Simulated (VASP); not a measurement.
# IrSe (P1) in VASP: single point with r2SCAN

Aim: the single point of IrSe with r2SCAN.

Program: VASP 6.6.1. These are calculated values, not measurements. Logs are shortened: lines on timing, memory, paths and dates and some standing lists are left out, and cuts for length are marked.

**1. The cell of the first run**

The typed cell holds 16 atoms: a = 6.752 Å, b = 6.633 Å, c = 9.048 Å, α = 82.14°, β = 82.63°, γ = 83.04°.

**2. Single point, r2SCAN**

POSCAR

```
IrSe
1.0
    5.0509690000      4.4798050000      0.1136110000
    4.9692020000     -4.3925900000      0.0747470000
    1.7689050000     -0.0193070000     -8.8731090000
Ir Se
8 8
Direct
    0.7910310000      0.2027660000      0.9596790000
    0.8001310000      0.2092480000      0.5463380000
    0.1973850000      0.7849300000      0.0546480000
    0.2107210000      0.7779980000      0.4459170000
    0.4315810000      0.2452040000      0.8748310000
    0.7661210000      0.5549720000      0.6319050000
    0.5651930000      0.7592200000      0.1330550000
    0.2573370000      0.4454170000      0.3642890000
    0.9416090000      0.0585170000      0.7492570000
    0.0561270000      0.9486200000      0.2552420000
    0.4566420000      0.5410410000      0.7535280000
    0.5564820000      0.4348080000      0.2409120000
    0.4854850000      0.1080080000      0.6686060000
    0.9072480000      0.5046120000      0.8383390000
    0.5108490000      0.9048120000      0.3357520000
    0.1135130000      0.4958710000      0.1529500000
```

INCAR.step1

```
PREC     = Accurate       # precision mode
ENCUT    = 520            # plane-wave cutoff, eV
ISMEAR   = -1             # smearing method
SIGMA    = 0.1            # smearing width, eV
LREAL    = Auto         
LASPH    = T              # aspherical terms in the spheres
NELM     = 100            # most SCF steps
NBANDS   = 74             # bands
GGA      = PE             # functional
ALGO     = Normal         # electronic algorithm
EDIFF    = 1E-4           # SCF threshold, eV
LWAVE    = T              # write WAVECAR
LCHARG   = F              # write CHGCAR
```

INCAR.step2

```
PREC     = Accurate       # precision mode
ENCUT    = 520            # plane-wave cutoff, eV
EDIFF    = 1E-7           # SCF threshold, eV
ISMEAR   = -1             # smearing method
SIGMA    = 0.1            # smearing width, eV
LREAL    = Auto         
LASPH    = T              # aspherical terms in the spheres
NELM     = 100            # most SCF steps
ALGO     = Normal         # electronic algorithm
ISIF     = 2              # what is computed and relaxed
LWAVE    = F              # write WAVECAR
LCHARG   = T              # write CHGCAR
METAGGA  = R2SCAN         # meta-GGA
LMIXTAU  = T            
LELF     = T              # ELF
LVHAR    = T            
NBANDS   = 74             # bands
ISTART   = 1
```

KPOINTS

```
Automatic mesh
0
Gamma
  3 3 2
  0.5 0.5 0.5
```

Potentials or basis: VASP PAW PBE potentials, release 64 (Ir, Se).

Started as:

```bash
$ cat potpaw_PBE.64/Ir/POTCAR potpaw_PBE.64/Se/POTCAR > POTCAR
$ cp INCAR.step1 INCAR
$ mpirun -np 1 vasp_std > vasp.out
$ cp INCAR.step2 INCAR
$ mpirun -np 1 vasp_std > vasp.out
```

OUTCAR:

```text
PREC = Accurate
   ENCUT = 520
   EDIFF = 1E-7
   ISMEAR = -1
   LREAL = Auto
   LASPH = T
   NELM = 100
   ISIF = 2
   METAGGA = R2SCAN
   ISTART = 1

 ion  position               nearest neighbor table
   1  0.791  0.203  0.960-   9 2.31  14 2.32   5 2.61
   2  0.800  0.209  0.546-   9 2.24  13 2.39   6 2.49
   3  0.197  0.785  0.055-  16 2.11  10 2.29   7 2.65   8 3.38
   4  0.211  0.778  0.446-  10 2.23  15 2.34   8 2.39
   5  0.432  0.245  0.875-  11 2.13  13 2.16   1 2.61
   6  0.766  0.555  0.632-  14 2.17  11 2.24   2 2.49
   7  0.565  0.759  0.133-  15 2.16  12 2.24   3 2.65
   8  0.257  0.445  0.364-  12 2.18  16 2.22   4 2.39   3 3.38
   9  0.942  0.059  0.749-   2 2.24   1 2.31
  10  0.056  0.949  0.255-   4 2.23   3 2.29
  11  0.457  0.541  0.754-   5 2.13   6 2.24
  12  0.556  0.435  0.241-   8 2.18   7 2.24
  13  0.485  0.108  0.669-   5 2.16   2 2.39
  14  0.907  0.505  0.838-   6 2.17   1 2.32
  15  0.511  0.905  0.336-   7 2.16   4 2.34
  16  0.114  0.496  0.153-   3 2.11   8 2.22

  LATTYP: Found a triclinic cell.
 ALAT       =     6.6327522597
 B/A-ratio  =     1.3377337999
 C/A-ratio  =     1.3640992476
 COS(alpha) =     0.0046276697
 COS(beta)  =     0.1368343381
 COS(gamma) =     0.6552695690

  Lattice vectors:

 A1 = (   4.9692020000,  -4.3925900000,   0.0747470000)
 A2 = (  -0.0817670000,  -8.8723950000,  -0.0388640000)
 A3 = (   1.7689050000,  -0.0193070000,  -8.8731090000)

Analysis of symmetry for initial positions (statically):
=====================================================================
 Subroutine PRICEL returns:
 Original cell was already a primitive cell.

 Routine SETGRP: Setting up the symmetry group for a
 triclinic supercell.

 Subroutine GETGRP returns: Found  1 space group operations
 (whereof  1 operations were pure point group operations)
 out of a pool of  2 trial point group operations.

The static configuration has the point symmetry C_1 .

Analysis of symmetry for dynamics (positions and initial velocities):
=====================================================================
 Subroutine PRICEL returns:
 Original cell was already a primitive cell.

 Routine SETGRP: Setting up the symmetry group for a
 triclinic supercell.

 Subroutine GETGRP returns: Found  1 space group operations
 (whereof  1 operations were pure point group operations)
 out of a pool of  2 trial point group operations.

The dynamic configuration has the point symmetry C_1 .

 Subroutine INISYM returns: Found  1 space group operations
 (whereof  1 operations are pure point group operations),
 and found     1 'primitive' translations

----------------------------------------------------------------------------------------

                                     Primitive cell

  volume of cell :     395.8625

  direct lattice vectors                    reciprocal lattice vectors
     5.050969000  4.479805000  0.113611000     0.098461906  0.111716809  0.019385859
     4.969202000 -4.392590000  0.074747000     0.100407611 -0.113723248  0.020264282
     1.768905000 -0.019307000 -8.873109000     0.002106536  0.000472415 -0.112281147

  length of vectors
     6.752321685  6.632752260  9.047732367     0.150170582  0.153053281  0.112301900

  position of ions in fractional coordinates (direct lattice)
     0.791031000  0.202766000  0.959679000
     0.800131000  0.209248000  0.546338000
     0.197385000  0.784930000  0.054648000
     0.210721000  0.777998000  0.445917000
     0.431581000  0.245204000  0.874831000
     0.766121000  0.554972000  0.631905000
[... 8 lines left out ...]
     0.510849000  0.904812000  0.335752000
     0.113513000  0.495871000  0.152950000

  ion indices of the primitive-cell ions
   primitive index   ion index
                 1           1
                 2           2
                 3           3
                 4           4
                 5           5
                 6           6
[... 8 lines left out ...]
                15          15
                16          16

----------------------------------------------------------------------------------------

 KPOINTS: Automatic mesh

Automatic generation of k-mesh.
 Grid dimensions read from file:
 generate k-points for:    3    3    2

 Generating k-lattice:

  Cartesian coordinates                     Fractional coordinates (reciprocal lattice)
     0.032820635  0.037238936  0.006461953     0.333333333 -0.000000000 -0.000000000
     0.033469204 -0.037907749  0.006754761     0.000000000  0.333333333  0.000000000
     0.001053268  0.000236207 -0.056140574    -0.000000000 -0.000000000  0.500000000

  Length of vectors
     0.050056861  0.051017760  0.056150950

  Shift w.r.t. Gamma in fractional coordinates (k-lattice)
     0.500000000  0.500000000  0.500000000

 Subroutine IBZKPT returns following result:
 ===========================================

 Found      9 irreducible k-points:

 Following reciprocal coordinates:
            Coordinates               Weight
  0.166667  0.166667  0.250000      2.000000
  0.500000  0.166667  0.250000      2.000000
 -0.166667  0.166667  0.250000      2.000000
  0.166667  0.500000  0.250000      2.000000
  0.500000  0.500000  0.250000      2.000000
 -0.166667  0.500000  0.250000      2.000000
  0.166667 -0.166667  0.250000      2.000000
  0.500000 -0.166667  0.250000      2.000000
 -0.166667 -0.166667  0.250000      2.000000
   k-points           NKPTS =      9   k-points in BZ     NKDIM =      9   number of bands    NBANDS=     74
   number of dos      NEDOS =    301   number of ions     NIONS =     16
   total plane-waves  NPLWV = 175000
   dimension x,y,z NGX =    50 NGY =   50 NGZ =   70
   dimension x,y,z NGXF=   100 NGYF=  100 NGZF=  140
   ions per type =               8   8
   NGX,Y,Z   is equivalent  to a cutoff of  12.31, 12.53, 12.86 a.u.
   NGXF,Y,Z  is equivalent  to a cutoff of  24.62, 25.06, 25.72 a.u.
 SYSTEM =  unknown system
   PREC   = accura    normal or accurate (medium, high low for compatibility)
   ISTART =      1    job   : 0-new  1-cont  2-samecut
   ICHARG =      0    charge: 1-file 2-atom 10-const
   ISPIN  =      1    spin polarized calculation?
   LNONCOLLINEAR =      F non collinear calculations
   LSORBIT =      F    spin-orbit coupling
   LASPH  =      T    aspherical Exc in radial PAW
   ENCUT  =  520.0 eV  38.22 Ry    6.18 a.u.  12.55 12.33 16.82*2*pi/ulx,y,z
   NELM   =    100;   NELMIN=  2; NELMDL=  0     # of ELM steps
   EDIFF  = 0.1E-06   stopping-criterion for ELM
   LREAL  =      T    real-space projection
   EDIFFG = 0.1E-05   stopping-criterion for IOM
   NSW    =      0    number of steps for IOM
   IBRION =     -1    ionic relax: 0-MD 1-quasi-New 2-CG
   NFREE  =      0    steps in history (QN), initial steepest desc. (CG)
   ISIF   =      2    stress and relaxation
   ISYM   =      2    0-nonsym 1-usesym 2-fastsym
   POTIM  = 0.5000    time-step for ionic-motion
   TEBEG  =    0.0;   TEEND  =   0.0 temperature during run
   PSTRESS=    0.0 pullay stress
   NELECT =     120.0000    total number of electrons
   NUPDOWN=      -1.0000    fix difference up-down
   EMIN   =  10.00;   EMAX   =-10.00  energy-range for DOS
   EFERMI =   0.00;   METHOD = LEGACY
   ISMEAR =    -1;   SIGMA  =   0.10  broadening in eV -4-tet -1-fermi 0-gaus
   EFERMI_NEDOS =   21; number of points for ismear=-14 and -15
   IALGO  =     38    algorithm
   IMIX   =      4    mixing-type and parameters
     AMIX     =   0.40;   BMIX     =  1.00
     AMIX_MAG =   1.60;   BMIX_MAG =  1.00
  volume/ion in A,a.u.               =      24.74       166.96
  Fermi-wavevector in a.u.,A,eV,Ry     =   1.099733  2.078193 16.455049  1.209412
  Thomas-Fermi vector in A             =   2.236132
   LORBIT       =      0    0 simple, 1 ext, 2 COOP (PROOUT), +10 PAW based schemes
   METAGGA = R2SCAN    functional components
   LHFCALC =     F    Hartree Fock is set to
   AEXX    =    0.0000 exact exchange contribution
   IVDW    =     0    specifies the selected vdW correction
   LEPSILON=     F    determine dielectric tensor
   LRPA    =     F    only Hartree local field effects (RPA)
 non-spin polarized calculation
  energy-cutoff  :      520.00
  volume of cell :      395.86
 maximum number of plane-waves:     10693
   NGX = 25   NGY = 25   NGZ = 33

 number of electron     120.0000002 magnetization

 Free energy of the ion-electron system (eV)
  ---------------------------------------------------
  ext. energy  EPLUGINS =         0.00000000
  ---------------------------------------------------
  free energy    TOTEN  =      -519.27716782 eV

  energy without entropy =     -518.85241698  energy(sigma->0) =     -519.06479240

 E-fermi :   3.5817     XC(G=0): -10.3322

 val. band max:        3.5562693220   @ k =   0.5000   0.1667   0.2500
 cond. band min:       3.6038645569   @ k =   0.1667   0.5000   0.2500
 fundamental gap:      0.0475952349
 Fermi energy:         3.5816904409

 k-point     1 :       0.1667    0.1667    0.2500
  band No.  band energies     occupation
      1     -11.7892      2.00000
      2     -11.6013      2.00000
      3     -11.0535      2.00000
      4     -10.9613      2.00000
      5     -10.9267      2.00000
      6     -10.7915      2.00000
[... 64 lines left out ...]
     71       5.6665      0.00000
     72       5.9257      0.00000

 k-point     2 :       0.5000    0.1667    0.2500
  band No.  band energies     occupation
      1     -11.6498      2.00000
      2     -11.5615      2.00000
      3     -11.1998      2.00000
      4     -11.0060      2.00000
      5     -10.8978      2.00000
      6     -10.6990      2.00000
[... 64 lines left out ...]
     71       5.6388      0.00000
     72       5.7819      0.00000

 k-point     3 :      -0.1667    0.1667    0.2500
  band No.  band energies     occupation
      1     -11.7891      2.00000
      2     -11.5796      2.00000
      3     -11.0911      2.00000
      4     -10.9843      2.00000
      5     -10.9105      2.00000
      6     -10.7816      2.00000
[... 439 lines left out ...]
     71       5.7541      0.00000
     72       5.8432      0.00000

 k-point     9 :      -0.1667   -0.1667    0.2500
  band No.  band energies     occupation
      1     -11.7998      2.00000
      2     -11.5737      2.00000
      3     -11.1004      2.00000
      4     -10.9463      2.00000
      5     -10.9311      2.00000
      6     -10.7590      2.00000
[... 64 lines left out ...]
     71       5.6161      0.00000
     72       5.9429      0.00000
 [bands above 72 left out]

------------------------ aborting loop because EDIFF is reached ----------------------------------------

  FORCE on cell =-STRESS in cart. coord.  units (eV):
  Direction    XX          YY          ZZ          XY          YZ          ZX
  --------------------------------------------------------------------------------------
  -------------------------------------------------------------------------------------
  Total       12.7405760     11.6252490     15.5806184     -7.9931162     -2.7536803     -1.7121714
  in kB       51.5650352     47.0509632     63.0595617    -32.3506031    -11.1449923     -6.9296850
  external PRESSURE =      53.8918534 kB  Pullay stress =       0.0000000 kB

 VOLUME and BASIS-vectors are now :
 -----------------------------------------------------------------------------
  energy-cutoff  :      520.00
  volume of cell :      395.86
      direct lattice vectors                 reciprocal lattice vectors
     5.050969000  4.479805000  0.113611000     0.098461906  0.111716809  0.019385859
     4.969202000 -4.392590000  0.074747000     0.100407611 -0.113723248  0.020264282
     1.768905000 -0.019307000 -8.873109000     0.002106536  0.000472415 -0.112281147

 POSITION                                       TOTAL-FORCE (eV/Angst)
 -----------------------------------------------------------------------------------
      6.70064      2.63447     -8.41031        -1.329425     -0.106499     -0.063724
      6.04765      2.65474     -4.74117         0.133921     -0.728970      0.419651
      4.99413     -2.56468     -0.40380         4.650197     -1.362626      2.327309
      5.71916     -2.48205     -3.87458         0.443421     -0.323264     -1.587063
      4.94586      0.83943     -7.69511        -0.975165      1.948387     -4.908488
      7.74520      0.98211     -5.47844         0.187007      0.014303      3.366299
[... 8 lines left out ...]
      7.67039     -1.69245     -2.85349         1.539124     -0.660572     -2.524629
      3.30799     -1.67259     -1.30718        -4.794542      1.215757     -0.301808
 -----------------------------------------------------------------------------------
    total drift:                               -0.002957     -0.005341     -0.031778

  FREE ENERGIE OF THE ION-ELECTRON SYSTEM (eV)
  ---------------------------------------------------
  free  energy   TOTEN  =      -519.2771678246 eV

  energy  without entropy=     -518.8524169785  energy(sigma->0) =     -519.06479240
```

It took 22 min on 1 thread of Intel Xeon Platinum 8488C (Sapphire Rapids), shared host; peak memory 0.55 GiB.

What came out:

| Item | Value |
| --- | --- |
| Free energy | -519.2772 eV |
| Pressure | 5.4 GPa |
| Largest force | 5.565 eV/Å |
| Band gap on the k mesh | zero (bands 60 and 61 overlap by 0.09 eV) |

Forces in eV/Å, atoms in the order of the input:
```
Ir  -1.329 -0.106 -0.064
Ir   0.134 -0.729  0.420
Ir   4.650 -1.363  2.327
Ir   0.443 -0.323 -1.587
Ir  -0.975  1.948 -4.908
Ir   0.187  0.014  3.366
Ir  -0.358 -0.784  3.922
Ir  -2.329 -0.364 -3.190
Se  -0.042  2.029 -0.822
Se  -0.209 -2.242  0.556
Se   1.970 -5.018  1.381
Se   1.189  4.215  0.598
Se  -1.735  1.453  3.039
Se   1.659  0.715 -2.212
Se   1.539 -0.661 -2.525
Se  -4.795  1.216 -0.302
```

Stress tensor (GPa, compression positive):
```
 5.16 -3.24 -0.69
-3.24  4.71 -1.11
-0.69 -1.11  6.31
```

Caveat: the cell stands under pressure; the PAW data sets were made with another functional, which shifts forces and pressure a little; spin-orbit coupling is left out, which moves the levels of the heavy elements.

The gap in the log of VASP goes by the Fermi energy; the results here count the filled bands.